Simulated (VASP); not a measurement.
# Hf (I4/mmm) in VASP: notebook, part 2 of 3

VASP 6.6.1.

### 3 Electric field gradients, PBEsol (zz strain of +1 %)

Contents of INCAR:

```
SYSTEM = Hf
  ALGO = Normal
  EDIFF = 1E-8
  ENCUT = 400
  GGA = PS
  GGA_COMPAT = .False.
  ISIF = 2
  ISMEAR = -1
  LASPH = .True.
  LCHARG = .False.
  LEFG = .True.
  LREAL = .False.
  LWAVE = .False.
  NBANDS = 11
  NELM = 120
  PREC = Accurate
  SIGMA = 0.08
```

Contents of KPOINTS:

```
k-points
0
Gamma
  16 16 16
  0 0 0
```

Contents of POSCAR:

```
Hf
1.0
   -1.8050000000      1.8050000000      1.8230500000
    1.8050000000     -1.8050000000      1.8230500000
    1.8050000000      1.8050000000     -1.8230500000
Hf
1
Direct
    0.0000000000      0.0000000000      0.0000000000
```

Potentials or basis: VASP PAW PBE potentials, release 64 (Hf_pv).

Command:

```
> cat potpaw_PBE.64/Hf_pv/POTCAR > POTCAR
> mpirun -np 1 vasp_std > vasp.out
```

OUTCAR:

```text
SYSTEM = Hf
   EDIFF = 1E-8
   ENCUT = 400
   GGA = PS
   ISIF = 2
   ISMEAR = -1
   LASPH = .True.
   LREAL = .False.
   NELM = 120
   PREC = Accurate

 ion  position               nearest neighbor table
   1  0.000  0.000  0.000-

  LATTYP: Found a body centered tetragonal cell.
 ALAT       =     3.6100000000
 C/A-ratio  =     1.0100000000

  Lattice vectors:

 A1 = (  -1.8050000000,   1.8050000000,   1.8230500000)
 A2 = (   1.8050000000,  -1.8050000000,   1.8230500000)
 A3 = (   1.8050000000,   1.8050000000,  -1.8230500000)

Analysis of symmetry for initial positions (statically):
=====================================================================
 Subroutine PRICEL returns:
 Original cell was already a primitive cell.

 Routine SETGRP: Setting up the symmetry group for a
 body centered tetragonal supercell.

 Subroutine GETGRP returns: Found 16 space group operations
 (whereof 16 operations were pure point group operations)
 out of a pool of 16 trial point group operations.

The static configuration has the point symmetry D_4h.

Analysis of symmetry for dynamics (positions and initial velocities):
=====================================================================
 Subroutine PRICEL returns:
 Original cell was already a primitive cell.

 Routine SETGRP: Setting up the symmetry group for a
 body centered tetragonal supercell.

 Subroutine GETGRP returns: Found 16 space group operations
 (whereof 16 operations were pure point group operations)
 out of a pool of 16 trial point group operations.

The dynamic configuration has the point symmetry D_4h.

 Subroutine INISYM returns: Found 16 space group operations
 (whereof 16 operations are pure point group operations),
 and found     1 'primitive' translations

----------------------------------------------------------------------------------------

                                     Primitive cell

  volume of cell :      23.7582

  direct lattice vectors                    reciprocal lattice vectors
    -1.805000000  1.805000000  1.823050000     0.000000000  0.277008310  0.274265654
     1.805000000 -1.805000000  1.823050000     0.277008310  0.000000000  0.274265654
     1.805000000  1.805000000 -1.823050000     0.277008310  0.277008310  0.000000000

  length of vectors
     3.136807502  3.136807502  3.136807502     0.389814382  0.389814382  0.391748909

  position of ions in fractional coordinates (direct lattice)
     0.000000000  0.000000000  0.000000000

  ion indices of the primitive-cell ions
   primitive index   ion index
                 1           1

----------------------------------------------------------------------------------------

 KPOINTS: k-points

Automatic generation of k-mesh.
 Grid dimensions read from file:
 generate k-points for:   16   16   16

 Generating k-lattice:

  Cartesian coordinates                     Fractional coordinates (reciprocal lattice)
     0.000000000  0.017313019  0.017141603     0.062500000 -0.000000000  0.000000000
     0.017313019  0.000000000  0.017141603    -0.000000000  0.062500000  0.000000000
     0.017313019  0.017313019  0.000000000     0.000000000  0.000000000  0.062500000

  Length of vectors
[... 71 lines left out ...]
   EFERMI_NEDOS =   21; number of points for ismear=-14 and -15
   IALGO  =     38    algorithm
   IMIX   =      4    mixing-type and parameters
     AMIX     =   0.40;   BMIX     =  1.00
     AMIX_MAG =   1.60;   BMIX_MAG =  1.00
  volume/ion in A,a.u.               =      23.76       160.33
  Fermi-wavevector in a.u.,A,eV,Ry     =   1.226885  2.318476 20.480124  1.505247
  Thomas-Fermi vector in A             =   2.361869
   LORBIT       =      0    0 simple, 1 ext, 2 COOP (PROOUT), +10 PAW based schemes
   GGA     = PS    functional components
   LHFCALC =     F    Hartree Fock is set to
   AEXX    =    0.0000 exact exchange contribution
   IVDW    =     0    specifies the selected vdW correction
   LEPSILON=     F    determine dielectric tensor
   LRPA    =     F    only Hartree local field effects (RPA)
 non-spin polarized calculation
  energy-cutoff  :      400.00
  volume of cell :       23.76
 maximum number of plane-waves:       444
   NGX = 11   NGY = 11   NGZ = 11

 number of electron      10.0000005 magnetization

 Free energy of the ion-electron system (eV)
  ---------------------------------------------------
  ext. energy  EPLUGINS =         0.00000000
  ---------------------------------------------------
  free energy    TOTEN  =       -10.26866010 eV

  energy without entropy =      -10.22397319  energy(sigma->0) =      -10.24631664

 E-fermi :   4.0272     XC(G=0): -11.1201

 val. band max:        4.0253075977   @ k =  -0.3750   0.1875   0.0625
 cond. band min:       4.0290879887   @ k =  -0.3125   0.3125   0.0000
 fundamental gap:      0.0037803909
 Fermi energy:         4.0272120288

 k-point     1 :       0.0000    0.0000    0.0000
  band No.  band energies     occupation
      1     -25.9931      2.00000
      2     -25.9928      2.00000
      3     -25.9928      2.00000
      4      -2.8211      2.00000
      5       5.4491      0.00000
      6       5.4491      0.00000
      7       5.5506      0.00000
      8       8.0336      0.00000
      9       8.1732      0.00000
     10      16.9603      0.00000
     11      17.0427      0.00000
[... 309 lines left out ...]
 k-point    24 :      -0.0625    0.0625    0.0000
  band No.  band energies     occupation
      1     -26.0199      2.00000
      2     -26.0019      2.00000
      3     -25.9930      2.00000
      4      -2.6849      2.00000
      5       5.3528      0.00000
      6       5.5122      0.00000
      7       5.5818      0.00000
      8       8.0212      0.00000
      9       8.0362      0.00000
     10      17.0436      0.00000
     11      17.2141      0.00000

 [... further k-points ...]

------------------------ aborting loop because EDIFF is reached ----------------------------------------

  FORCE on cell =-STRESS in cart. coord.  units (eV):
  Direction    XX          YY          ZZ          XY          YZ          ZX
  --------------------------------------------------------------------------------------
  -------------------------------------------------------------------------------------
  Total       -1.5039400     -1.5039400     -1.4381163      0.0000000     -0.0000000      0.0000000
  in kB     -101.4210511   -101.4210511    -96.9821080      0.0000000     -0.0000000      0.0000000
  external PRESSURE =     -99.9414034 kB  Pullay stress =       0.0000000 kB

 VOLUME and BASIS-vectors are now :
 -----------------------------------------------------------------------------
  energy-cutoff  :      400.00
  volume of cell :       23.76
      direct lattice vectors                 reciprocal lattice vectors
    -1.805000000  1.805000000  1.823050000     0.000000000  0.277008310  0.274265654
     1.805000000 -1.805000000  1.823050000     0.277008310  0.000000000  0.274265654
     1.805000000  1.805000000 -1.823050000     0.277008310  0.277008310  0.000000000

 POSITION                                       TOTAL-FORCE (eV/Angst)
 -----------------------------------------------------------------------------------
      0.00000      0.00000      0.00000         0.000000      0.000000      0.000000
 -----------------------------------------------------------------------------------
    total drift:                                0.000000     -0.000000      0.000000

  FREE ENERGIE OF THE ION-ELECTRON SYSTEM (eV)
  ---------------------------------------------------
  free  energy   TOTEN  =       -10.2686600990 eV

  energy  without entropy=      -10.2239731858  energy(sigma->0) =      -10.24631664

 Electric field gradients (V/A^2)
---------------------------------------------------------------------
 ion       V_xx      V_yy      V_zz      V_xy      V_xz      V_yz
---------------------------------------------------------------------
   1      -0.189    -0.189     0.379     0.001     0.001     0.001
---------------------------------------------------------------------

 Electric field gradients after diagonalization (V/A^2)
 (convention: |V_zz| > |V_xx| > |V_yy|)
----------------------------------------------------------------------
 ion       V_xx      V_yy      V_zz     asymmetry (V_yy - V_xx)/ V_zz
----------------------------------------------------------------------
   1      -0.190    -0.189     0.379       0.003
----------------------------------------------------------------------

           NMR quadrupolar parameters

 Cq : quadrupolar parameter    Cq=e*Q*V_zz/h
 eta: asymmetry parameters     (V_yy - V_xx)/ V_zz
 Q  : nuclear electric quadrupole moment in mb (millibarn)
----------------------------------------------------------------------
 ion       Cq(MHz)       eta       Q (mb)
----------------------------------------------------------------------
   1       0.001       0.003       1.000
----------------------------------------------------------------------
```

It took 42 s on 1 thread of Intel Xeon 8481C, shared host; peak memory 0.17 GiB.

Results:

```yaml
Free_energy: -10.2687 eV
Pressure: -10.0 GPa
Band_gap_on_the_k_mesh: zero (bands 5 and 6 overlap by 2.13 eV)
Largest_electric_field_gradient_by_atom: Hf +0.4 V/Å²
```

Stress tensor (GPa, compression positive):
```
-10.14   0.00   0.00
  0.00 -10.14   0.00
  0.00   0.00  -9.70
```

Electric field gradients, principal values (V/Å²):
| atom | least | middle | greatest (by size) |
| --- | --- | --- | --- |
| 1 Hf | -0.189 | -0.190 | 0.379 |

Caveat: the cell differs from its parent crystal (zz strain of +1 %); the cell stands under tension; without QUAD_EFG the Cq values of the log hold for a quadrupole moment of 1 mb, not for the nuclei; the PAW data sets were made with another functional, which shifts forces and pressure a little; spin-orbit coupling is left out, which moves the levels of the heavy elements.

### 4 Electric field gradients, PBEsol (zz strain of +1 %)

Contents of INCAR:

```
ALGO = Normal ; EDIFF = 1E-8
ENCUT = 400 ; GGA = PS
GGA_COMPAT = False ; ISIF = 2
ISMEAR = -1 ; LASPH = True
LCHARG = False ; LEFG = True
LREAL = False ; LWAVE = False
NBANDS = 11 ; NELM = 120
PREC = Accurate ; SIGMA = 0.08
```

Contents of KPOINTS:

```
k-points
0
Gamma
  16 16 16
```

POSCAR is that of step 3.

Potentials or basis: VASP PAW PBE potentials, release 64 (Hf_pv).

Command:

```
> cat potpaw_PBE.64/Hf_pv/POTCAR > POTCAR
> mpirun -np 1 vasp_std > vasp.out
```

OUTCAR:

```text
EDIFF = 1E-8
   ENCUT = 400
   GGA = PS
   ISIF = 2
   ISMEAR = -1
   LASPH = True
   LREAL = False
   NELM = 120
   PREC = Accurate

 ion  position               nearest neighbor table
   1  0.000  0.000  0.000-

  LATTYP: Found a body centered tetragonal cell.
 ALAT       =     3.6100000000
 C/A-ratio  =     1.0100000000

  Lattice vectors:

 A1 = (  -1.8050000000,   1.8050000000,   1.8230500000)
 A2 = (   1.8050000000,  -1.8050000000,   1.8230500000)
 A3 = (   1.8050000000,   1.8050000000,  -1.8230500000)

Analysis of symmetry for initial positions (statically):
=====================================================================
 Subroutine PRICEL returns:
 Original cell was already a primitive cell.

 Routine SETGRP: Setting up the symmetry group for a
[... 518 lines left out ...]
  external PRESSURE =     -99.9414034 kB  Pullay stress =       0.0000000 kB

 VOLUME and BASIS-vectors are now :
 -----------------------------------------------------------------------------
  energy-cutoff  :      400.00
  volume of cell :       23.76
      direct lattice vectors                 reciprocal lattice vectors
    -1.805000000  1.805000000  1.823050000     0.000000000  0.277008310  0.274265654
     1.805000000 -1.805000000  1.823050000     0.277008310  0.000000000  0.274265654
     1.805000000  1.805000000 -1.823050000     0.277008310  0.277008310  0.000000000

 POSITION                                       TOTAL-FORCE (eV/Angst)
 -----------------------------------------------------------------------------------
      0.00000      0.00000      0.00000         0.000000      0.000000      0.000000
 -----------------------------------------------------------------------------------
    total drift:                                0.000000     -0.000000      0.000000

  FREE ENERGIE OF THE ION-ELECTRON SYSTEM (eV)
  ---------------------------------------------------
  free  energy   TOTEN  =       -10.2686600990 eV

  energy  without entropy=      -10.2239731858  energy(sigma->0) =      -10.24631664

 Electric field gradients (V/A^2)
---------------------------------------------------------------------
 ion       V_xx      V_yy      V_zz      V_xy      V_xz      V_yz
---------------------------------------------------------------------
   1      -0.189    -0.189     0.379     0.001     0.001     0.001
---------------------------------------------------------------------

 Electric field gradients after diagonalization (V/A^2)
 (convention: |V_zz| > |V_xx| > |V_yy|)
----------------------------------------------------------------------
 ion       V_xx      V_yy      V_zz     asymmetry (V_yy - V_xx)/ V_zz
----------------------------------------------------------------------
   1      -0.190    -0.189     0.379       0.003
----------------------------------------------------------------------

           NMR quadrupolar parameters

 Cq : quadrupolar parameter    Cq=e*Q*V_zz/h
 eta: asymmetry parameters     (V_yy - V_xx)/ V_zz
 Q  : nuclear electric quadrupole moment in mb (millibarn)
----------------------------------------------------------------------
 ion       Cq(MHz)       eta       Q (mb)
----------------------------------------------------------------------
   1       0.001       0.003       1.000
----------------------------------------------------------------------
```

stdout:

```text
POSCAR found type information on POSCAR Hf
 POSCAR found :  1 types and       1 ions
 scaLAPACK will be used
 -----------------------------------------------------------------------------
|                                                                             |
|                                                                             |
|     You enforced a specific xc type in the INCAR file but a different       |
|     I HOPE YOU KNOW WHAT YOU ARE DOING!                                     |
|                                                                             |
 -----------------------------------------------------------------------------

 LDA part: xc-table for (Slater+PW92), standard interpolation
 POSCAR, INCAR and KPOINTS ok, starting setup
 FFT: planning ... GRIDC
 FFT: planning ... GRID_SOFT
 FFT: planning ... GRID
 WAVECAR not read
 entering main loop
ion   1
```

It took 48 s on 1 thread of Intel Xeon 8481C, shared host; peak memory 0.17 GiB.

What came out:

```yaml
Free_energy: -10.2687 eV
Pressure: -10.0 GPa
Band_gap_on_the_k_mesh: zero (bands 5 and 6 overlap by 2.13 eV)
Largest_electric_field_gradient_by_atom: Hf +0.4 V/Å²
```

Stress tensor (GPa, compression positive):
```
-10.14   0.00   0.00
  0.00 -10.14   0.00
  0.00   0.00  -9.70
```

Levels at points of the mesh, in eV from the Fermi level:
```
           k point  band 2  band 3  band 4  band 5  band 6  band 7  band 8  band 9
(0.00, 0.00, 0.00)  -30.02  -30.02   -6.85    1.42    1.42    1.52    4.01    4.15
(0.50, 0.00, 0.00)  -30.24  -30.02   -3.21   -0.38    0.86    3.82    4.80    7.07
(0.50, 0.50, 0.00)  -30.25  -30.03   -3.20   -0.49    0.92    3.96    4.86    7.10
(0.50, 0.50, 0.50)  -30.49  -30.49   -2.34   -2.31    6.31    6.34    6.34    6.61
```

Electric field gradients, principal values (V/Å²):
| atom | least | middle | greatest (by size) |
| --- | --- | --- | --- |
| 1 Hf | -0.189 | -0.190 | 0.379 |

Caveat: the cell differs from its parent crystal (zz strain of +1 %); the cell stands under tension; without QUAD_EFG the Cq values of the log hold for a quadrupole moment of 1 mb, not for the nuclei; the PAW data sets were made with another functional, which shifts forces and pressure a little; spin-orbit coupling is left out, which moves the levels of the heavy elements.

[end of part 2 of 3]
